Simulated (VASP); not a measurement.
Input of a VASP 6.6.1 run:

Contents of INCAR:

```
  ALGO = Normal
  DIPOL = 0.5 0.5 0.326
  EDIFF = 1E-6
  ENCUT = 520
  GGA = PE
  GGA_COMPAT = False
  IDIPOL = 3
  ISIF = 2
  ISMEAR = 0
  IVDW = 12
  LASPH = True
  LCHARG = False
  LDIPOL = True
  LREAL = False
  LWAVE = False
  NBANDS = 17
  NELM = 120
  NELMDL = -8
  PREC = Accurate
  SIGMA = 0.05
```

File KPOINTS:

```
k-points
0
Gamma
  9 9 1
```

POSCAR

```
MgN2O
1.0
    3.2945171183      0.0000000000      0.0000000000
   -1.6472585592      2.8531355176      0.0000000000
    0.0000000000      0.0000000000     18.8000000000
Mg O N
1 1 2
Direct
    0.3333333333      0.6666666667      0.2127659574
    0.6666666667      0.3333333333      0.2127659574
    0.3333333333      1.1666666667      0.4095744681
    0.3333333333      1.1666666667      0.4680851064
```

Potentials or basis: VASP PAW PBE potentials, release 64 (Mg, O, N).

Command:

```sh
$ cat potpaw_PBE.64/Mg/POTCAR potpaw_PBE.64/O/POTCAR potpaw_PBE.64/N/POTCAR > POTCAR
$ mpirun -np 1 vasp_std > vasp.out
```

Task: What does it give for the band gap on the k mesh?

Result: 2.15 eV (least direct gap 2.26 eV).

Task: Predict the largest force.

Result: 2.075 eV/Å.

Task: Predict the dispersion energy per atom.

Result: -0.077 eV.

Forces on the atoms (eV/Å):
```
Mg  -0.001  0.000  0.018
O    0.011  0.006  0.006
N   -0.017 -0.010 -2.075
N    0.007  0.004  2.052
```

Caveat: the standard files for N, O and F lose accuracy on very short bonds.

The PBE+D3(BJ) single point behind this (4 atoms in its input) needed 2.8 min of wall time on one MPI rank of Intel Xeon 8481C. The host was shared with other jobs, which can slow a run.
